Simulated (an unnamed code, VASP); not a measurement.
**Two plane-wave programs on Mg8O9**

File INCAR:

```
SYSTEM = Mg8O9
ALGO = Normal
EDIFF = 1E-6
EDIFFG = -0.08
ENCUT = 520
GGA = PS
IBRION = 2
ISIF = 2
ISMEAR = -1
ISPIN = 2
KPAR = 2
LASPH = .True.
LCHARG = .False.
LORBIT = 11
LREAL = Auto
LWAVE = .False.
MAGMOM = 0 0 0 0 0 0 0 0 0 0 0 0 0 0 0 0 1
NELM = 150
NSW = 45
PREC = Accurate
SIGMA = 0.05
```

KPOINTS

```
k-points
0
Gamma
  2 2 2
  0 0 0
```

Contents of POSCAR:

```
Mg8O9
1.0
    0.0000000000      4.2318000000      4.2318000000
    4.2318000000      0.0000000000      4.2318000000
    4.2318000000      4.2318000000      0.0000000000
Mg O
8 9
Direct
    0.0000000000      0.0000000000      0.0000000000
    0.0000000000      0.0000000000      0.5000000000
    0.0000000000      0.5000000000      0.0000000000
    0.0000000000      0.5000000000      0.5000000000
    0.5000000000      0.0000000000      0.0000000000
    0.5000000000      0.0000000000      0.5000000000
    0.5000000000      0.5000000000      0.0000000000
    0.5000000000      0.5000000000      0.5000000000
    0.2500000000      0.2500000000      0.2500000000
    0.2500000000      0.2500000000      0.7500000000
    0.2500000000      0.7500000000      0.2500000000
    0.2500000000      0.7500000000      0.7500000000
    0.7500000000      0.2500000000      0.2500000000
    0.7500000000      0.2500000000      0.7500000000
    0.7500000000      0.7500000000      0.2500000000
    0.7500000000      0.7500000000      0.7500000000
    0.3546804000      0.3797078000      0.8782177000
```

Input for the unnamed code:

```yaml
accuracy: low
crystal:
  lattice:
    - [0.0, 4.2318, 4.2318]
    - [4.2318, 0.0, 4.2318]
    - [4.2318, 4.2318, 0.0]
  atoms:
    - { symbol: Mg, position: [0.0, 0.0, 0.0] }
    - { symbol: O, position: [0.25, 0.25, 0.25] }
    - { symbol: Mg, position: [0.0, 0.0, 0.5] }
    - { symbol: O, position: [0.25, 0.25, 0.75] }
    - { symbol: Mg, position: [0.0, 0.5, 0.0] }
    - { symbol: O, position: [0.25, 0.75, 0.25] }
    - { symbol: Mg, position: [0.0, 0.5, 0.5] }
    - { symbol: O, position: [0.25, 0.75, 0.75] }
    - { symbol: Mg, position: [0.5, 0.0, 0.0] }
    - { symbol: O, position: [0.75, 0.25, 0.25] }
    - { symbol: Mg, position: [0.5, 0.0, 0.5] }
    - { symbol: O, position: [0.75, 0.25, 0.75] }
    - { symbol: Mg, position: [0.5, 0.5, 0.0] }
    - { symbol: O, position: [0.75, 0.75, 0.25] }
    - { symbol: Mg, position: [0.5, 0.5, 0.5] }
    - { symbol: O, position: [0.75, 0.75, 0.75] }
    - { symbol: O, position: [0.3546804, 0.3797078, 0.8782177], spin: 1.0 }
magnetization:
  spin_polarized: true
basis:
  ecutwfc: 420.0
kpoints:
  mp_grid: { grid: [2, 2, 2] }
hamiltonian:
  xc: pbesol
  pseudopotentials: { kind: paw, paw: { folder: soft_1 } }
scf:
  occupations: { method: fermi_dirac, width: 0.05 }
  lower_state_search: "off"
relax:
  f_tol: 0.08
  max_steps: 25
  adjacent_minimum: "off"
```

Alike in both runs: task relaxation of the atoms; functional PBEsol; k mesh 2 × 2 × 2; occupations fermi-dirac, width 0.05 eV; collinear spin.

|  | VASP | unnamed code |
| --- | --- | --- |
| version | VASP 6.6.1 | unnamed code |
| potentials or method | VASP PAW PBE potentials, release 64 (Mg, O) | scalar-relativistic, plane waves, PAW |
| plane-wave cutoff (eV) | 520 | 420 |
| valence electrons in the cell | 70 | 134 |

|  | VASP | unnamed code | unnamed code less VASP |
| --- | --- | --- | --- |
| net moment per atom (μB) | 0.12 | 0.12 | 0.000 |
| size of the moment on the site where the two differ most (μB) | 0.34 | 0.37 | +0.023 |

VASP's potentials were made for PBE, not for PBEsol, and the unnamed code warns of the same on its side. Site moments also hang on the region over which each program counts them. VASP's potentials hold 70 valence electrons a cell and the unnamed code's 134, so a difference there can come from the potentials and not from the codes.

The k mesh is coarse, so the values compare programs but aren't converged.

Time and hardware:

- unnamed code: 43 s of wall time on 2 threads of an Arm Neoverse V1, started by `dft run input.yaml --threads 2 --pin off --max-ram 5120MiB --backend cpu --events-out ev --progress --plain --runs-dir out`.

Each run was timed once on a host shared with other jobs, which can slow it. The unnamed code's time covers its whole relaxation, of 8 steps. The unnamed code was a development build. These times show the scale of the cost.
